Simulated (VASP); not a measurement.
Zr3H: single point with LDA

Zr3H, a slab with vacuum:

```xyz
4
Lattice="3.1233 0.0000 0.0000 0.0000 3.1233 0.0000 0.0000 0.0000 21.1739" Properties=species:S:1:pos:R:3 pbc="T T T"
Zr    1.5616    1.5616    4.0000
Zr    0.0000    0.0000    6.0871
Zr    1.5616    1.5616    8.1739
H     2.7329    2.7329   10.3839
```

- Program: VASP 6.6.1
- Task: single point
- Functional: LDA
- Potentials or basis: VASP PAW LDA potentials, release 64 (Zr_sv, H)
- Cutoff: 400 eV
- k mesh: 9 × 9 × 1
- Occupations: gaussian, width 0.1 eV
- Spin: no spin polarisation
- Dipole correction: yes
- Further INCAR settings: ALGO = Normal; EDIFF = 1e-06; NBANDS = 26; NELMDL = -8

```json
{"Largest force": "2.219 eV/Å", "Band gap on the k mesh": "zero (an odd number of electrons rules out a gap without spin polarisation)"}
```

Forces on the atoms (eV/Å):
```
Zr   0.010  0.010  0.003
Zr   0.002  0.002 -0.544
Zr   0.111  0.111  2.214
H   -0.123 -0.123 -1.673
```

Levels at points of the mesh, in eV from the Fermi level:
```csv
k point,band 16,band 17,band 18,band 19,band 20,band 21
"(0.00, 0.00, 0.00)",-2.38,-2.05,-1.22,0.03,0.51,1.26
```

Wall time 3.2 min on 1 thread of Intel Xeon 8481C, with other jobs on the host, peak memory 0.23 GiB.
